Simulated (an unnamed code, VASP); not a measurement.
## One calculation of WS2, two programs

```
W S
1.0
     3.16995    0.00000    0.00000
    -1.58497    2.74525    0.00000
     0.00000    0.00000   12.49107
W S
2 4
Direct
  0.33333 0.66667 0.25000
  0.66667 0.33333 0.75000
  0.66667 0.33333 0.37511
  0.66667 0.33333 0.12489
  0.33333 0.66667 0.87511
  0.33333 0.66667 0.62489
```

Alike in both runs: task single point; functional PBE; k mesh 12 × 12 × 2; occupations fermi-dirac, width 0.02 eV; no spin polarisation.

|  | VASP | unnamed code |
| --- | --- | --- |
| version | VASP 6.6.1 | unnamed code |
| potentials or method | VASP PAW PBE potentials, release 64 (W_sv, S) | plane waves, PAW |
| plane-wave cutoff (eV) | 520 | 420 |
| valence electrons in the cell | 52 | 52 |

```csv
,VASP,unnamed code,unnamed code less VASP
gap on the k mesh at the Fermi level (eV),1.06,1.05,-0.015
pressure (GPa),3.2,3.3,+0.04
"traceless stress, the component that is largest in VASP (GPa)",0.91,0.91,+0.002
rms of the force components (eV/Å),0.093,0.092,-0.0013
```

Atom by atom the forces differ by 0.001 eV/Å (rms over components).

Neither program's run includes spin-orbit coupling.

Run times:

- unnamed code: 6.2 s of wall time on 2 threads of an AMD EPYC 7R13 (Zen 3), started by `dft run input.yaml --threads 2 --pin off --max-ram 20275MiB --backend cpu --events-out ev --progress --plain --runs-dir out`.

Each time is that of a single run on a host shared with other jobs, which can slow it. A run may also have computed things that aren't shown. The unnamed code was a development build. These times show the scale of the cost.
